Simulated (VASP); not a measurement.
# Sn2Ge (I4/mmm) in VASP: single point with PBE

Aim: the single point of Sn2Ge with PBE.

Program: VASP 6.6.1. These are calculated values, not measurements. Logs are shortened: lines on timing, memory, paths and dates and some standing lists are left out, and cuts for length are marked.

## (1) The cell of the first run

The structure is tetragonal, space group I4/mmm (No. 139). Conventional cell: a = 3.558 Å, b = 3.558 Å, c = 11.807 Å, α = 90.00°, β = 90.00°, γ = 90.00°. Sn (site symmetry 4mm) has 5 Ge at 3.08 to 4.12 Å and 9 Sn at 3.43 to 3.57 Å within 4.2 Å. Ge (site symmetry 4/mmm) has 10 Sn at 3.08 to 4.12 Å and 4 Ge at 3.56 Å within 4.2 Å.

## (2) Single point, PBE

INCAR reads:

```
PREC = Accurate
ENCUT = 520
EDIFF = 1E-6
ISMEAR = 0
SIGMA = 0.1
LREAL = False
LASPH = True
NELM = 60
ALGO = Fast
ISIF = 2
LWAVE = False
LCHARG = True
GGA = PE
LELF = True
LVHAR = True
NBANDS = 28
```

KPOINTS reads:

```
Automatic mesh
0
Gamma
  16 16 16
```

POSCAR reads:

```
Sn2Ge
1.0
   -1.7789416030      1.7789416030      5.9035448904
    1.7789416030     -1.7789416030      5.9035448904
    1.7789416030      1.7789416030     -5.9035448904
Sn Ge
2 1
Direct
    0.6509693593      0.6509693593      0.0000000000
    0.3490306407      0.3490306407      0.0000000000
    0.0000000000      0.0000000000      0.0000000000
```

Potentials or basis: VASP PAW PBE potentials, release 64 (Sn_d, Ge_d).

Launch:

```console
cat potpaw_PBE.64/Sn_d/POTCAR potpaw_PBE.64/Ge_d/POTCAR > POTCAR
mpirun -np 1 vasp_std > vasp.out
```

OUTCAR:

```text
PREC = Accurate
   ENCUT = 520
   EDIFF = 1E-6
   ISMEAR = 0
   LREAL = False
   LASPH = True
   NELM = 60
   ISIF = 2
   GGA = PE

 ion  position               nearest neighbor table
   1  0.651  0.651  0.000-   3 3.08   3 3.08   3 3.08   3 3.08   2 3.43   2 3.43   2 3.43   2 3.43
                             2 3.57
   2  0.349  0.349  0.000-   3 3.08   3 3.08   3 3.08   3 3.08   1 3.43   1 3.43   1 3.43   1 3.43
                             1 3.57
   3  0.000  0.000  0.000-   1 3.08   1 3.08   1 3.08   2 3.08   1 3.08   2 3.08   2 3.08   2 3.08

  LATTYP: Found a body centered tetragonal cell.
 ALAT       =     3.5578832060
 C/A-ratio  =     3.3185714924

  Lattice vectors:

 A1 = (  -1.7789416030,   1.7789416030,   5.9035448904)
 A2 = (   1.7789416030,  -1.7789416030,   5.9035448904)
 A3 = (   1.7789416030,   1.7789416030,  -5.9035448904)

Analysis of symmetry for initial positions (statically):
=====================================================================
 Subroutine PRICEL returns:
 Original cell was already a primitive cell.

 Routine SETGRP: Setting up the symmetry group for a
 body centered tetragonal supercell.

 Subroutine GETGRP returns: Found 16 space group operations
 (whereof 16 operations were pure point group operations)
 out of a pool of 16 trial point group operations.

The static configuration has the point symmetry D_4h.

Analysis of symmetry for dynamics (positions and initial velocities):
=====================================================================
 Subroutine PRICEL returns:
 Original cell was already a primitive cell.

 Routine SETGRP: Setting up the symmetry group for a
 body centered tetragonal supercell.

 Subroutine GETGRP returns: Found 16 space group operations
 (whereof 16 operations were pure point group operations)
 out of a pool of 16 trial point group operations.

The dynamic configuration has the point symmetry D_4h.

 Subroutine INISYM returns: Found 16 space group operations
 (whereof 16 operations are pure point group operations),
 and found     1 'primitive' translations

----------------------------------------------------------------------------------------

                                     Primitive cell

  volume of cell :      74.7302

  direct lattice vectors                    reciprocal lattice vectors
    -1.778941603  1.778941603  5.903544890     0.000000000  0.281066000  0.084694876
     1.778941603 -1.778941603  5.903544890     0.281066000  0.000000000  0.084694876
     1.778941603  1.778941603 -5.903544890     0.281066000  0.281066000  0.000000000

  length of vectors
[... 73 lines left out ...]
   NGXF,Y,Z  is equivalent  to a cutoff of  24.87, 24.87, 24.87 a.u.
 SYSTEM =  unknown system
   PREC   = accura    normal or accurate (medium, high low for compatibility)
   ISTART =      0    job   : 0-new  1-cont  2-samecut
   ICHARG =      2    charge: 1-file 2-atom 10-const
   ISPIN  =      1    spin polarized calculation?
   LNONCOLLINEAR =      F non collinear calculations
   LSORBIT =      F    spin-orbit coupling
   LASPH  =      T    aspherical Exc in radial PAW
   ENCUT  =  520.0 eV  38.22 Ry    6.18 a.u.  11.93 11.93 11.93*2*pi/ulx,y,z
   NELM   =     60;   NELMIN=  2; NELMDL= -5     # of ELM steps
   EDIFF  = 0.1E-05   stopping-criterion for ELM
   LREAL  =      F    real-space projection
[... 7 lines left out ...]
   TEBEG  =    0.0;   TEEND  =   0.0 temperature during run
   PSTRESS=    0.0 pullay stress
   NELECT =      42.0000    total number of electrons
   NUPDOWN=      -1.0000    fix difference up-down
   EMIN   =  10.00;   EMAX   =-10.00  energy-range for DOS
   EFERMI =   0.00;   METHOD = LEGACY
   ISMEAR =     0;   SIGMA  =   0.10  broadening in eV -4-tet -1-fermi 0-gaus
   EFERMI_NEDOS =   21; number of points for ismear=-14 and -15
   IALGO  =     68    algorithm
   IMIX   =      4    mixing-type and parameters
     AMIX     =   0.40;   BMIX     =  1.00
     AMIX_MAG =   1.60;   BMIX_MAG =  1.00
  volume/ion in A,a.u.               =      24.91       168.10
  Fermi-wavevector in a.u.,A,eV,Ry     =   1.351012  2.553042 24.833805  1.825233
  Thomas-Fermi vector in A             =   2.478469
   LORBIT       =      0    0 simple, 1 ext, 2 COOP (PROOUT), +10 PAW based schemes
   GGA     = PE    functional components
   LHFCALC =     F    Hartree Fock is set to
   AEXX    =    0.0000 exact exchange contribution
   IVDW    =     0    specifies the selected vdW correction
   LEPSILON=     F    determine dielectric tensor
   LRPA    =     F    only Hartree local field effects (RPA)
 non-spin polarized calculation
 RMM-DIIS sequential band-by-band and
 Gauss-broadening in eV      SIGMA  =   0.10
  energy-cutoff  :      520.00
  volume of cell :       74.73
 maximum number of plane-waves:      2043
   NGX = 23   NGY = 23   NGZ = 23

 number of electron      42.0000001 magnetization

 Free energy of the ion-electron system (eV)
  ---------------------------------------------------
  ext. energy  EPLUGINS =         0.00000000
  ---------------------------------------------------
  free energy    TOTEN  =       -11.75484423 eV

  energy without entropy =      -11.74698032  energy(sigma->0) =      -11.75091228

 E-fermi :   7.5250     XC(G=0): -10.5092

 val. band max:        7.5241712928   @ k =  -0.3750   0.4375   0.3125
 cond. band min:       7.5348708342   @ k =   0.3750   0.1250   0.0000
 fundamental gap:      0.0106995414
 Fermi energy:         7.5249806076

 k-point     1 :       0.0000    0.0000    0.0000
  band No.  band energies     occupation
      1     -17.1432      2.00000
      2     -17.1320      2.00000
      3     -17.1201      2.00000
      4     -17.1201      2.00000
      5     -17.1153      2.00000
      6     -14.0581      2.00000
[... 733 lines left out ...]
     27      15.0109      0.00000
     28      15.0583      0.00000

 [... further k-points ...]
[... 5 lines left out ...]
  --------------------------------------------------------------------------------------
  -------------------------------------------------------------------------------------
  Total       -0.0162710     -0.0162710     -0.0102112      0.0000000      0.0000000      0.0000000
  in kB       -0.3488414     -0.3488414     -0.2189234      0.0000000      0.0000000      0.0000000
  external PRESSURE =      -0.3055354 kB  Pullay stress =       0.0000000 kB

 VOLUME and BASIS-vectors are now :
 -----------------------------------------------------------------------------
  energy-cutoff  :      520.00
  volume of cell :       74.73
      direct lattice vectors                 reciprocal lattice vectors
    -1.778941603  1.778941603  5.903544890     0.000000000  0.281066000  0.084694876
     1.778941603 -1.778941603  5.903544890     0.281066000  0.000000000  0.084694876
     1.778941603  1.778941603 -5.903544890     0.281066000  0.281066000  0.000000000

 POSITION                                       TOTAL-FORCE (eV/Angst)
 -----------------------------------------------------------------------------------
      0.00000      0.00000      7.68605        -0.000000     -0.000000      0.004672
      0.00000      0.00000      4.12104        -0.000000     -0.000000     -0.004672
      0.00000      0.00000      0.00000         0.000000      0.000000      0.000000
 -----------------------------------------------------------------------------------
    total drift:                                0.000000      0.000000     -0.000000

  FREE ENERGIE OF THE ION-ELECTRON SYSTEM (eV)
  ---------------------------------------------------
  free  energy   TOTEN  =       -11.7548442349 eV

  energy  without entropy=      -11.7469803179  energy(sigma->0) =      -11.75091228
```

stdout:

```text
POSCAR found type information on POSCAR SnGe
 POSCAR found :  2 types and       3 ions
 scaLAPACK will be used
 LDA part: xc-table for (Slater+PW92), standard interpolation
 POSCAR, INCAR and KPOINTS ok, starting setup
 FFT: planning ... GRIDC
 FFT: planning ... GRID_SOFT
 FFT: planning ... GRID
 WAVECAR not read
 entering main loop
WARNING in EDDRMM: call to ZHEGV failed, returncode =   6  3     22
WARNING in EDDRMM: call to ZHEGV failed, returncode =   8  4     24
WARNING in EDDRMM: call to ZHEGV failed, returncode =   6  3     22
WARNING in EDDRMM: call to ZHEGV failed, returncode =   8  4     25
WARNING in EDDRMM: call to ZHEGV failed, returncode =   8  4     24
WARNING in EDDRMM: call to ZHEGV failed, returncode =   6  3     26
WARNING in EDDRMM: call to ZHEGV failed, returncode =   8  4     23
WARNING in EDDRMM: call to ZHEGV failed, returncode =   8  4     23
WARNING in EDDRMM: call to ZHEGV failed, returncode =   6  3     21
```

Run time: 40 min. Hardware: 1 thread of Oxide Virtual Turin-like, shared host; peak memory 0.78 GiB.

What came out:

- Free energy: -11.7548 eV
- Pressure: 0.0 GPa
- Largest force: 0.005 eV/Å
- Band gap on the k mesh: zero (bands 21 and 22 overlap by 4.22 eV)

Forces in eV/Å, atoms in the order of the input:
```
Sn   0.000  0.000  0.005
Sn   0.000  0.000 -0.005
Ge   0.000  0.000  0.000
```

Caveat: spin-orbit coupling is left out, which moves the levels of the heavy elements.
